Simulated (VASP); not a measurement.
# Si16HC16 (a cell with a defect) in VASP: single point with PBE

Aim: the single point of Si16HC16 (a cell with a defect) with PBE.

All numbers are computed with VASP 6.6.1; they aren't measurements. Logs are shortened: lines on timing, memory, paths and dates and some standing lists are left out, and cuts for length are marked.

## 1. The cell of the first run

The cell holds a defect, 33 atoms: a = 7.586 Å, b = 7.586 Å, c = 7.586 Å, α = 109.47°, β = 109.47°, γ = 109.47°.

## 2. Single point, PBE, collinear spin

Contents of INCAR:

```
PREC = Accurate ; ENCUT = 520
EDIFF = 1E-6 ; ISMEAR = -1
SIGMA = 0.01 ; LREAL = Auto
LASPH = T ; NELM = 200
ALGO = Normal ; ISIF = 2
LWAVE = F ; LCHARG = F
ISPIN = 2 ; MAGMOM = 0 0 0 0 0 0 0.01 0 0 0 0 0.01 0 0 0 0 0.01 0.02 0.01 0.02 0.01 0.01 0.08 0.02 0.02 0.02 0.02 0.02 0 0.01 0.01 0.02 0.09
LORBIT = 11 ; NUPDOWN = 1.0
GGA = PE ; NBANDS = 90
GGA_COMPAT = F
```

Contents of KPOINTS:

```
Automatic mesh
0
Gamma
  1 1 1
```

Contents of POSCAR:

```
Si16HC16
1.0
   -4.3797050000      4.3797050000     -4.3797050000
    4.3797050000      4.3797050000      4.3797050000
    4.3797050000     -4.3797050000     -4.3797050000
Si C H
16 16 1
Direct
   -0.0034553697     -0.0014132230      0.7452182282
   -0.0015174538      0.2515901185      0.4919321050
   -0.0107122512      0.5075365807      0.2474789969
   -0.0035013774      0.7496703545     -0.0061488160
    0.2501017763      0.0032821845      0.5010593179
    0.2544774134      0.2424456670      0.2474791110
    0.2453967790      0.4985116577     -0.0043933324
    0.2477262738      0.7519087473      0.7497028909
    0.4980238395     -0.0038158963      0.2474502278
    0.4965485118      0.2496053958     -0.0061600039
    0.4987894162      0.5008241423      0.7496939862
    0.4972466182      0.7503594420      0.4993010945
    0.7539947325      0.0071037890      0.0029680081
    0.7454781772      0.2496539150      0.7452088668
    0.7501716440      0.5032168833      0.5010689076
    0.7430897743      0.7511336951      0.2474511411
    0.0013770334      0.0003323283     -0.0046314763
   -0.0037919221      0.2493285507      0.7433582855
   -0.0006768721      0.5065722463      0.4995561345
   -0.0037961461      0.7562548162      0.2474684939
    0.2459783250     -0.0008994898      0.7474526252
    0.2534489195      0.2524377783      0.4995387817
    0.2427442031      0.4957992605      0.2474202030
    0.2471182420      0.7491246557     -0.0015523877
    0.4961138935     -0.0018702173      0.4964566107
    0.5031797804      0.2493172485      0.2474682656
    0.4960009864      0.5002372306     -0.0015575250
    0.5003015043      0.7534217487      0.7515291555
    0.7464322369     -0.0004590492      0.2474377841
    0.7471966719      0.2544824366     -0.0046525965
    0.7459844898      0.4990975420      0.7474565068
    0.7450142190      0.7492369920      0.4964639171
    0.0618747153      0.3149921056      0.2471252059
```

Potentials or basis: VASP PAW PBE potentials, release 64 (Si, C, H).

Started as:

```sh
cat potpaw_PBE.64/Si/POTCAR potpaw_PBE.64/C/POTCAR potpaw_PBE.64/H/POTCAR > POTCAR
mpirun -np 1 vasp_gam > vasp.out
```

OUTCAR:

```text
PREC = Accurate
   ENCUT = 520
   EDIFF = 1E-6
   ISMEAR = -1
   LREAL = Auto
   LASPH = T
   NELM = 200
   ISIF = 2
   ISPIN = 2
   LORBIT = 11
   NUPDOWN = 1.0
   GGA = PE

 ion  position               nearest neighbor table
   1  0.997  0.999  0.745-  17 1.88  21 1.89  32 1.90  18 1.91  15 3.07   4 3.08   5 3.08  16 3.08
                             8 3.08  12 3.09   7 3.10  10 3.10  13 3.10  14 3.11   6 3.11   2 3.14
   2  0.998  0.252  0.492-  29 1.89  22 1.91  19 1.91  18 1.92  13 3.03   5 3.10  15 3.10  11 3.10
                             8 3.10  16 3.10   9 3.10   3 3.10   6 3.10   7 3.12  14 3.14   1 3.14
   3  0.989  0.508  0.247-  33 1.72  20 1.87  19 1.89  30 1.89  23 1.95  16 3.03  15 3.05  10 3.05
                             5 3.07   4 3.07   2 3.10  13 3.10   8 3.11  14 3.11  12 3.15   7 3.15
   4  0.996  0.750  0.994-  17 1.89  31 1.89  24 1.89  20 1.91  15 3.05   6 3.05   8 3.07   3 3.07
                             1 3.08  11 3.08  14 3.10  13 3.10   7 3.10   9 3.11  16 3.14   5 3.14
   5  0.250  0.003  0.501-  22 1.89  21 1.89  25 1.89  20 1.91  10 3.05   6 3.05  14 3.07   3 3.07
                            11 3.08   1 3.08   8 3.10   2 3.10  12 3.10   9 3.11  16 3.14   4 3.14
   6  0.254  0.242  0.247-  33 1.72  26 1.87  22 1.89  17 1.89  23 1.95   9 3.03   5 3.05   4 3.05
                            15 3.07  10 3.07   2 3.10  13 3.10  11 3.11   1 3.11  12 3.15   7 3.15
   7  0.245  0.499  0.996-  27 1.89  24 1.89  18 1.90  23 1.92   9 3.08  16 3.08   8 3.09  11 3.09
                            14 3.10   1 3.10   4 3.10  10 3.10  12 3.12   2 3.12   6 3.15   3 3.15
   8  0.248  0.752  0.750-  19 1.88  21 1.89  24 1.90  28 1.91   4 3.07  15 3.08  10 3.08   9 3.08
                             1 3.08   7 3.09  12 3.10   5 3.10   2 3.10  11 3.11   3 3.11  13 3.14
   9  0.498  0.996  0.247-  29 1.88  24 1.89  25 1.89  26 1.91   6 3.03  16 3.04   7 3.08  12 3.08
[... 16 lines left out ...]
  18  0.996  0.249  0.743-   7 1.90  14 1.91   1 1.91   2 1.92
  19  0.999  0.507  0.500-   8 1.88  15 1.89   3 1.89   2 1.91
  20  0.996  0.756  0.247-   3 1.87  16 1.91   5 1.91   4 1.91
  21  0.246  0.999  0.747-   1 1.89   8 1.89  10 1.89   5 1.89
  22  0.253  0.252  0.500-  11 1.88   5 1.89   6 1.89   2 1.91
[... 8 lines left out ...]
  31  0.746  0.499  0.747-  11 1.89  14 1.89  15 1.89   4 1.89
  32  0.745  0.749  0.496-  16 1.89  12 1.89  15 1.89   1 1.90
  33  0.062  0.315  0.247-   3 1.72   6 1.72

  LATTYP: Found a body centered cubic cell.
 ALAT       =     8.7594100000

  Lattice vectors:

 A1 = (  -4.3797050000,   4.3797050000,  -4.3797050000)
 A2 = (   4.3797050000,   4.3797050000,   4.3797050000)
 A3 = (   4.3797050000,  -4.3797050000,  -4.3797050000)

Analysis of symmetry for initial positions (statically):
=====================================================================
 Subroutine PRICEL returns:
 Original cell was already a primitive cell.

 Routine SETGRP: Setting up the symmetry group for a
 body centered cubic supercell.
[... 217 lines left out ...]

 E-fermi :   8.2502     XC(G=0): -11.3133

 val. band max:        8.1269523060   @ k =   0.0000   0.0000   0.0000
 cond. band min:       8.4445699330   @ k =   0.0000   0.0000   0.0000
 fundamental gap:      0.3176176270
 Fermi energy:         8.3692009901

 spin component 1

 k-point     1 :       0.0000    0.0000    0.0000
  band No.  band energies     occupation
      1      -7.4181      1.00000
      2      -5.0950      1.00000
      3      -4.4128      1.00000
      4      -4.3912      1.00000
      5      -4.3619      1.00000
      6      -4.3363      1.00000
[... 68 lines left out ...]
     75      13.3416      0.00000
     76      13.3571      0.00000
 Fermi energy:         8.2501727891

 spin component 2

 k-point     1 :       0.0000    0.0000    0.0000
  band No.  band energies     occupation
      1      -7.3614      1.00000
      2      -4.9488      1.00000
      3      -4.3892      1.00000
      4      -4.3206      1.00000
      5      -4.3200      1.00000
      6      -4.3002      1.00000
[... 68 lines left out ...]
     75      13.4015      0.00000
     76      13.4493      0.00000
 [bands above 76 left out]

------------------------ aborting loop because EDIFF is reached ----------------------------------------

  FORCE on cell =-STRESS in cart. coord.  units (eV):
  Direction    XX          YY          ZZ          XY          YZ          ZX
  --------------------------------------------------------------------------------------
  -------------------------------------------------------------------------------------
  Total        6.7204161     -0.2383163      6.7324193     -0.0042889     -0.0050584      2.6703665
  in kB       32.0414512     -1.1362392     32.0986799     -0.0204487     -0.0241175     12.7317143
  external PRESSURE =      21.0012973 kB  Pullay stress =       0.0000000 kB

 VOLUME and BASIS-vectors are now :
 -----------------------------------------------------------------------------
  energy-cutoff  :      520.00
  volume of cell :      336.04
      direct lattice vectors                 reciprocal lattice vectors
    -4.379705000  4.379705000 -4.379705000     0.000000000  0.114162940 -0.114162940
     4.379705000  4.379705000  4.379705000     0.114162940  0.114162940  0.000000000
     4.379705000 -4.379705000 -4.379705000     0.114162940  0.000000000 -0.114162940

 POSITION                                       TOTAL-FORCE (eV/Angst)
 -----------------------------------------------------------------------------------
      3.27278      5.47425     -3.25489        -0.000565     -0.000484     -0.001255
     -1.11665      3.32043     -5.42569        -0.002769     -0.001765      0.004402
     -1.02604      5.47176     -3.19381        -0.004736      0.004164      0.003375
      3.27174      3.29493     -5.43381        -0.001612      0.002912      0.003183
      1.11349     -1.08474     -3.27549        -0.002323      0.000310      0.002301
      1.03119      1.09249     -1.13658         0.000304     -0.000427      0.007806
[... 25 lines left out ...]
      2.19286      4.37001     -2.15587        -0.002164      0.002966     -0.006753
      2.19091      0.56823      0.02624         0.001481     -0.000198      0.002433
 -----------------------------------------------------------------------------------
    total drift:                               -0.014912      0.000617     -0.129149

  FREE ENERGIE OF THE ION-ELECTRON SYSTEM (eV)
  ---------------------------------------------------
  free  energy   TOTEN  =      -238.2082786937 eV

  energy  without entropy=     -238.2082786921  energy(sigma->0) =     -238.20827869

 total charge

# of ion       s       p       d       tot
------------------------------------------
    1        0.701   0.967   0.000   1.668
    2        0.699   0.953   0.000   1.652
    3        0.702   0.964   0.000   1.665
    4        0.702   0.970   0.000   1.672
    5        0.701   0.970   0.000   1.672
    6        0.702   0.964   0.000   1.666
[... 25 lines left out ...]
   32        0.823   1.721   0.000   2.544
   33        0.518   0.034   0.000   0.552
--------------------------------------------------
tot         24.937  42.880   0.000  67.817

 magnetization (x)

# of ion       s       p       d       tot
------------------------------------------
    1        0.000   0.006   0.000   0.006
    2       -0.000   0.001   0.000   0.001
    3        0.002   0.005   0.000   0.006
    4       -0.000   0.001   0.000   0.001
    5       -0.000   0.001   0.000   0.001
    6        0.002   0.005   0.000   0.006
[... 25 lines left out ...]
   32        0.003   0.010   0.000   0.012
   33        0.059   0.004   0.000   0.063
--------------------------------------------------
tot          0.124   0.254   0.000   0.377
```

stdout:

```text
POSCAR found type information on POSCAR SiC H
 POSCAR found :  3 types and      33 ions
 scaLAPACK will be used
 LDA part: xc-table for (Slater+PW92), standard interpolation
 POSCAR, INCAR and KPOINTS ok, starting setup
 FFT: planning ... GRIDC
 FFT: planning ... GRID_SOFT
 FFT: planning ... GRID
 WAVECAR not read
 entering main loop
```

It took 2.3 min on 1 thread of Intel Xeon 8481C, shared host; peak memory 0.54 GiB.

What came out:

| Quantity | Value |
| --- | --- |
| Free energy | -238.2083 eV |
| Pressure | 2.1 GPa |
| Largest force | 0.014 eV/Å |
| Net moment | 1.00 μB per cell |
| Site moments | Si +0.01, +0.00 (each value once); C +0.01, +0.02, +0.09, -0.00 (each value once); H +0.06 μB |
| Valence electrons inside the program's atomic spheres | Si 1.67, 1.65, 1.66 (each value once); C 2.54, 2.53, 2.55, 2.47 (each value once); H 0.55 |

Forces in eV/Å, atoms in the order of the input:
```
Si  -0.001  0.000 -0.001
Si  -0.003 -0.002  0.004
Si  -0.005  0.004  0.003
Si  -0.002  0.003  0.003
Si  -0.002  0.000  0.002
Si   0.000  0.000  0.008
Si   0.000  0.002  0.001
Si   0.000 -0.002  0.005
Si   0.003  0.003  0.003
Si  -0.001  0.003  0.002
Si  -0.002  0.000  0.003
Si  -0.003  0.003  0.001
Si   0.002 -0.003  0.004
Si   0.004 -0.001  0.003
Si  -0.005  0.001  0.001
Si   0.004 -0.002  0.004
C    0.008 -0.008 -0.003
C    0.006 -0.005 -0.011
C    0.000 -0.002 -0.002
C   -0.003  0.000  0.004
C   -0.001  0.006 -0.006
C    0.005 -0.011  0.000
C    0.003  0.008 -0.001
C    0.002  0.002 -0.004
C    0.001  0.004 -0.007
C    0.008 -0.008  0.003
C   -0.004  0.004 -0.009
C   -0.010 -0.010  0.003
C   -0.002  0.001 -0.005
C   -0.001  0.002  0.002
C   -0.001  0.006 -0.006
C   -0.002  0.003 -0.007
H    0.001  0.000  0.002
```

Stress tensor (GPa, compression positive):
```
 3.20  0.00  1.27
 0.00 -0.11  0.00
 1.27  0.00  3.21
```

Caveat: the k points lie up to 1.01 Å⁻¹ apart, too coarse for converged energies, forces and pressures; the total moment is fixed, so each spin has its own Fermi level and the state may be an excited one.
